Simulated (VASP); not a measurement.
# Hg (P6_3/mmc) in VASP: single point with r2SCAN

Aim: the single point of Hg with r2SCAN.

All numbers are computed with VASP 6.6.1; they aren't measurements. Logs are shortened: lines on timing, memory, paths and dates and some standing lists are left out, and cuts for length are marked.

## (1) The cell of the first run

Symmetry: P6_3/mmc, No. 194, hexagonal system. The conventional cell has a = 3.423 Å, b = 3.423 Å, c = 5.473 Å, α = 90.00°, β = 90.00°, γ = 120.00°. Hg (site symmetry -6m2) has 12 Hg at 3.38 to 3.42 Å within 4.4 Å.

## (2) Single point, r2SCAN

The input, POSCAR:

```
Hg
1.0
    3.4226053283      0.0000000000      0.0000000000
   -1.7113026642      2.9640631615      0.0000000000
    0.0000000000      0.0000000000      5.4725647907
Hg
2
Direct
    0.3333333333      0.6666666667      0.2500000000
    0.6666666667      0.3333333333      0.7500000000
```

The input, INCAR.step1:

```
  ALGO = Normal
  EDIFF = 1E-5
  ENCUT = 550
  GGA = PE
  GGA_COMPAT = False
  ISMEAR = -1
  LASPH = True
  LCHARG = False
  LREAL = False
  LWAVE = True
  NBANDS = 19
  NELM = 120
  PREC = Accurate
  SIGMA = 0.1
```

The input, INCAR.step2:

```
  ALGO = Normal
  EDIFF = 1E-6
  ENCUT = 550
  GGA_COMPAT = False
  ISIF = 2
  ISMEAR = -1
  ISTART = 1
  LASPH = True
  LCHARG = False
  LMIXTAU = True
  LREAL = False
  LWAVE = False
  METAGGA = R2SCAN
  NBANDS = 19
  NELM = 120
  PREC = Accurate
  SIGMA = 0.1
```

The input, KPOINTS:

```
k-points
0
Gamma
  6 6 3
```

Potentials or basis: VASP PAW PBE potentials, release 64 (Hg).

On the command line:

```console
cat potpaw_PBE.64/Hg/POTCAR > POTCAR
cp INCAR.step1 INCAR
mpirun -np 1 vasp_std > vasp.out
cp INCAR.step2 INCAR
mpirun -np 1 vasp_std > vasp.out
```

OUTCAR:

```text
EDIFF = 1E-6
   ENCUT = 550
   ISIF = 2
   ISMEAR = -1
   ISTART = 1
   LASPH = True
   LREAL = False
   METAGGA = R2SCAN
   NELM = 120
   PREC = Accurate

 ion  position               nearest neighbor table
   1  0.333  0.667  0.250-   2 3.38   2 3.38   2 3.38   2 3.38   2 3.38   2 3.38
   2  0.667  0.333  0.750-   1 3.38   1 3.38   1 3.38   1 3.38   1 3.38   1 3.38

  LATTYP: Found a hexagonal cell.
 ALAT       =     3.4226053283
 C/A-ratio  =     1.5989470785

  Lattice vectors:

 A1 = (   3.4226053283,   0.0000000000,   0.0000000000)
 A2 = (  -1.7113026642,   2.9640631615,   0.0000000000)
 A3 = (   0.0000000000,   0.0000000000,   5.4725647907)

Analysis of symmetry for initial positions (statically):
=====================================================================
 Subroutine PRICEL returns:
 Original cell was already a primitive cell.

 Routine SETGRP: Setting up the symmetry group for a
 hexagonal supercell.

 Subroutine GETGRP returns: Found 24 space group operations
 (whereof 12 operations were pure point group operations)
 out of a pool of 24 trial point group operations.

The static configuration has the point symmetry D_3d.
 The point group associated with its full space group is D_6h.

Analysis of symmetry for dynamics (positions and initial velocities):
=====================================================================
 Subroutine PRICEL returns:
 Original cell was already a primitive cell.

 Routine SETGRP: Setting up the symmetry group for a
 hexagonal supercell.

 Subroutine GETGRP returns: Found 24 space group operations
 (whereof 12 operations were pure point group operations)
 out of a pool of 24 trial point group operations.

The dynamic configuration has the point symmetry D_3d.
 The point group associated with its full space group is D_6h.

 Subroutine INISYM returns: Found 24 space group operations
 (whereof 12 operations are pure point group operations),
 and found     1 'primitive' translations

----------------------------------------------------------------------------------------

                                     Primitive cell

  volume of cell :      55.5182

  direct lattice vectors                    reciprocal lattice vectors
     3.422605328  0.000000000  0.000000000     0.292175084  0.168687364  0.000000000
    -1.711302664  2.964063161  0.000000000     0.000000000  0.337374727  0.000000000
     0.000000000  0.000000000  5.472564791     0.000000000  0.000000000  0.182729678

  length of vectors
     3.422605328  3.422605328  5.472564791     0.337374727  0.337374727  0.182729678

  position of ions in fractional coordinates (direct lattice)
     0.333333333  0.666666667  0.250000000
     0.666666667  0.333333333  0.750000000

  ion indices of the primitive-cell ions
   primitive index   ion index
                 1           1
                 2           2

----------------------------------------------------------------------------------------

 KPOINTS: k-points

Automatic generation of k-mesh.
 Grid dimensions read from file:
 generate k-points for:    6    6    3

 Generating k-lattice:

  Cartesian coordinates                     Fractional coordinates (reciprocal lattice)
     0.048695847  0.028114561  0.000000000     0.166666667  0.000000000  0.000000000
     0.000000000  0.056229121  0.000000000     0.000000000  0.166666667  0.000000000
     0.000000000  0.000000000  0.060909893     0.000000000  0.000000000  0.333333333

  Length of vectors
     0.056229121  0.056229121  0.060909893

  Shift w.r.t. Gamma in fractional coordinates (k-lattice)
     0.000000000  0.000000000  0.000000000

 Subroutine IBZKPT returns following result:
 ===========================================

 Found     14 irreducible k-points:

 Following reciprocal coordinates:
            Coordinates               Weight
  0.000000  0.000000  0.000000      1.000000
  0.166667 -0.000000  0.000000      6.000000
  0.333333 -0.000000  0.000000      6.000000
  0.500000  0.000000  0.000000      3.000000
  0.166667  0.166667  0.000000      6.000000
  0.333333  0.166667  0.000000     12.000000
  0.333333  0.333333  0.000000      2.000000
  0.000000  0.000000  0.333333      2.000000
  0.166667 -0.000000  0.333333     12.000000
  0.333333 -0.000000  0.333333     12.000000
  0.500000  0.000000  0.333333      6.000000
  0.166667  0.166667  0.333333     12.000000
  0.333333  0.166667  0.333333     24.000000
  0.333333  0.333333  0.333333      4.000000
   k-points           NKPTS =     14   k-points in BZ     NKDIM =     14   number of bands    NBANDS=     19
   number of dos      NEDOS =    301   number of ions     NIONS =      2
   total plane-waves  NPLWV =  32928
   dimension x,y,z NGX =    28 NGY =   28 NGZ =   42
   dimension x,y,z NGXF=    56 NGYF=   56 NGZF=   84
   ions per type =               2
   NGX,Y,Z   is equivalent  to a cutoff of  13.60, 13.60, 12.76 a.u.
   NGXF,Y,Z  is equivalent  to a cutoff of  27.20, 27.20, 25.52 a.u.
 SYSTEM =  unknown system
   PREC   = accura    normal or accurate (medium, high low for compatibility)
   ISTART =      1    job   : 0-new  1-cont  2-samecut
   ICHARG =      0    charge: 1-file 2-atom 10-const
   ISPIN  =      1    spin polarized calculation?
   LNONCOLLINEAR =      F non collinear calculations
   LSORBIT =      F    spin-orbit coupling
   LASPH  =      T    aspherical Exc in radial PAW
   ENCUT  =  550.0 eV  40.42 Ry    6.36 a.u.   6.54  6.54 10.46*2*pi/ulx,y,z
   NELM   =    120;   NELMIN=  2; NELMDL=  0     # of ELM steps
   EDIFF  = 0.1E-05   stopping-criterion for ELM
   LREAL  =      F    real-space projection
   EDIFFG = 0.1E-04   stopping-criterion for IOM
   NSW    =      0    number of steps for IOM
   IBRION =     -1    ionic relax: 0-MD 1-quasi-New 2-CG
   NFREE  =      0    steps in history (QN), initial steepest desc. (CG)
   ISIF   =      2    stress and relaxation
   ISYM   =      2    0-nonsym 1-usesym 2-fastsym
   POTIM  = 0.5000    time-step for ionic-motion
   TEBEG  =    0.0;   TEEND  =   0.0 temperature during run
   PSTRESS=    0.0 pullay stress
   NELECT =      24.0000    total number of electrons
   NUPDOWN=      -1.0000    fix difference up-down
   EMIN   =  10.00;   EMAX   =-10.00  energy-range for DOS
   EFERMI =   0.00;   METHOD = LEGACY
   ISMEAR =    -1;   SIGMA  =   0.10  broadening in eV -4-tet -1-fermi 0-gaus
   EFERMI_NEDOS =   21; number of points for ismear=-14 and -15
   IALGO  =     38    algorithm
   IMIX   =      4    mixing-type and parameters
     AMIX     =   0.40;   BMIX     =  1.00
     AMIX_MAG =   1.60;   BMIX_MAG =  1.00
  volume/ion in A,a.u.               =      27.76       187.33
  Fermi-wavevector in a.u.,A,eV,Ry     =   1.237847  2.339191 20.847722  1.532264
  Thomas-Fermi vector in A             =   2.372397
   LORBIT       =      0    0 simple, 1 ext, 2 COOP (PROOUT), +10 PAW based schemes
   METAGGA = R2SCAN    functional components
   LHFCALC =     F    Hartree Fock is set to
   AEXX    =    0.0000 exact exchange contribution
   IVDW    =     0    specifies the selected vdW correction
   LEPSILON=     F    determine dielectric tensor
   LRPA    =     F    only Hartree local field effects (RPA)
 non-spin polarized calculation
  energy-cutoff  :      550.00
  volume of cell :       55.52
 maximum number of plane-waves:      1647
 NGX is ok and might be reduce to    28

 number of electron      23.9999998 magnetization

 Free energy of the ion-electron system (eV)
  ---------------------------------------------------
  ext. energy  EPLUGINS =         0.00000000
  ---------------------------------------------------
  free energy    TOTEN  =       -98.67981208 eV

  energy without entropy =      -98.66925293  energy(sigma->0) =      -98.67453250

 E-fermi :   1.0251     XC(G=0): -10.4888

 val. band max:        0.7672821836   @ k =   0.3333  -0.0000   0.0000
 cond. band min:       1.3643118319   @ k =   0.5000   0.0000   0.3333
 fundamental gap:      0.5970296483
 Fermi energy:         1.0250809211

 k-point     1 :       0.0000    0.0000    0.0000
  band No.  band energies     occupation
      1      -6.5322      2.00000
      2      -6.0515      2.00000
      3      -5.3993      2.00000
      4      -5.3783      2.00000
      5      -5.3783      2.00000
      6      -5.2775      2.00000
[... 11 lines left out ...]
     18      15.0253      0.00000
     19      15.7294      0.00000

 k-point     2 :       0.1667   -0.0000    0.0000
  band No.  band energies     occupation
      1      -6.0502      2.00000
      2      -5.8751      2.00000
      3      -5.4806      2.00000
      4      -5.3090      2.00000
      5      -5.3052      2.00000
      6      -5.2585      2.00000
[... 11 lines left out ...]
     18      14.6686      0.00000
     19      15.5165      0.00000

 k-point     3 :       0.3333   -0.0000    0.0000
  band No.  band energies     occupation
      1      -5.9413      2.00000
      2      -5.7859      2.00000
      3      -5.6529      2.00000
      4      -5.4034      2.00000
      5      -5.2285      2.00000
      6      -5.0849      2.00000
[... 11 lines left out ...]
     18      13.3011      0.00000
     19      13.8368      0.00000

 k-point     4 :       0.5000    0.0000    0.0000
  band No.  band energies     occupation
      1      -6.0409      2.00000
      2      -5.8412      2.00000
      3      -5.8255      2.00000
      4      -5.4680      2.00000
      5      -5.1583      2.00000
      6      -5.1206      2.00000
[... 187 lines left out ...]
     18      12.3893      0.00000
     19      16.0927      0.00000

 k-point    13 :       0.3333    0.1667    0.3333
  band No.  band energies     occupation
      1      -5.9011      2.00000
      2      -5.7122      2.00000
      3      -5.6574      2.00000
      4      -5.4483      2.00000
      5      -5.3825      2.00000
      6      -4.9874      2.00000
[... 11 lines left out ...]
     18      11.8647      0.00000
     19      14.8250      0.00000

 k-point    14 :       0.3333    0.3333    0.3333
  band No.  band energies     occupation
      1      -5.7197      2.00000
      2      -5.7197      2.00000
      3      -5.6350      2.00000
      4      -5.2781      2.00000
      5      -5.1977      2.00000
      6      -5.1977      2.00000
[... 11 lines left out ...]
     18      11.1512      0.00000
     19      13.3573      0.00000

------------------------ aborting loop because EDIFF is reached ----------------------------------------

  FORCE on cell =-STRESS in cart. coord.  units (eV):
  Direction    XX          YY          ZZ          XY          YZ          ZX
  --------------------------------------------------------------------------------------
  -------------------------------------------------------------------------------------
  Total        0.0715753      0.0715753      0.5253052     -0.0000000     -0.0000000      0.0000000
  in kB        2.0655643      2.0655643     15.1595777     -0.0000000     -0.0000000      0.0000000
  external PRESSURE =       6.4302354 kB  Pullay stress =       0.0000000 kB

 VOLUME and BASIS-vectors are now :
 -----------------------------------------------------------------------------
  energy-cutoff  :      550.00
  volume of cell :       55.52
      direct lattice vectors                 reciprocal lattice vectors
     3.422605328  0.000000000  0.000000000     0.292175084  0.168687364  0.000000000
    -1.711302664  2.964063161  0.000000000     0.000000000  0.337374727  0.000000000
     0.000000000  0.000000000  5.472564791     0.000000000  0.000000000  0.182729678

 POSITION                                       TOTAL-FORCE (eV/Angst)
 -----------------------------------------------------------------------------------
     -0.00000      1.97604      1.36814         0.000000     -0.000000      0.000000
      1.71130      0.98802      4.10442        -0.000000      0.000000      0.000000
 -----------------------------------------------------------------------------------
    total drift:                               -0.000000      0.000000     -0.000000

  FREE ENERGIE OF THE ION-ELECTRON SYSTEM (eV)
  ---------------------------------------------------
  free  energy   TOTEN  =       -98.6798120769 eV

  energy  without entropy=      -98.6692529263  energy(sigma->0) =      -98.67453250
```

Run time: 47 s. Hardware: 1 thread of Intel Xeon 8481C, shared host; peak memory 0.19 GiB.

What came out:

```
Free energy            : -98.6798 eV
Pressure               : 0.6 GPa
Band gap on the k mesh : zero (filled and empty bands overlap)
```

Levels at points of the mesh, in eV from the Fermi level:
```
           k point  band 10  band 11  band 12  band 13  band 14  band 15
(0.00, 0.00, 0.00)    -5.66    -5.66    -1.38    -0.26    11.78    11.78
(0.50, 0.00, 0.00)    -5.57    -2.24    -1.60     2.74     3.59     4.53
```

Caveat: the k points lie up to 0.38 Å⁻¹ apart; the PAW data sets were made with another functional, which shifts forces and pressure a little; spin-orbit coupling is left out, which moves the levels of the heavy elements.

The gap in the log of VASP goes by the Fermi energy; the results here count the filled bands.